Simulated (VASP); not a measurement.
**CdSe (m.p): single point with PBE**

The system is CdSe (m.p).

```xyz
18
Lattice="4.3815 0.0000 0.0000 -2.1908 3.7945 0.0000 0.0000 0.0000 32.1975" Properties=species:S:1:pos:R:3 pbc="T T T"
Cd    0.0000    0.0000    0.0000
Cd    0.0000    2.5297    3.5775
Cd    2.1908    1.2648    7.1550
Cd    0.0000    0.0000   10.7325
Cd    0.0000    2.5297   14.3100
Cd    2.1908    1.2648   17.8875
Cd    0.0000    0.0000   21.4650
Cd    0.0000    2.5297   25.0425
Cd    2.1908    1.2648   28.6200
Se    0.0000    0.0000    2.6831
Se    0.0000    2.5297    6.2606
Se    2.1908    1.2648    9.8381
Se    0.0000    0.0000   13.4156
Se    0.0000    2.5297   16.9931
Se    2.1908    1.2648   20.5706
Se    0.0000    0.0000   24.1481
Se    0.0000    2.5297   27.7256
Se    2.1908    1.2648   31.3031
```

* Program: VASP 6.6.1
* Task: single point
* Functional: PBE
* Potentials or basis: VASP PAW PBE potentials, release 64 (Cd, Se)
* Cutoff: 400 eV
* k mesh: 9 × 9 × 1
* Occupations: gaussian, width 0.03 eV
* Spin: no spin polarisation
* Dipole correction: no
* Further INCAR settings: ALGO = Normal; EDIFF = 1e-06; NBANDS = 96

```json
{"Pressure": "-0.1 GPa", "Band gap on the k mesh": "0.49 eV"}
```

Levels at points of the mesh, in eV from the valence-band top:
```csv
k point,band 77,band 78,band 79,band 80,band 81,band 82,band 83,band 84,band 85,band 86
"(0.00, 0.00, 0.00)",-0.09,-0.09,0.00,0.00,0.00,0.49,1.37,1.37,2.09,2.09
```

It took 11 min on 1 thread of Intel Xeon 6975P-C, with other jobs on the host, peak memory 0.63 GiB.
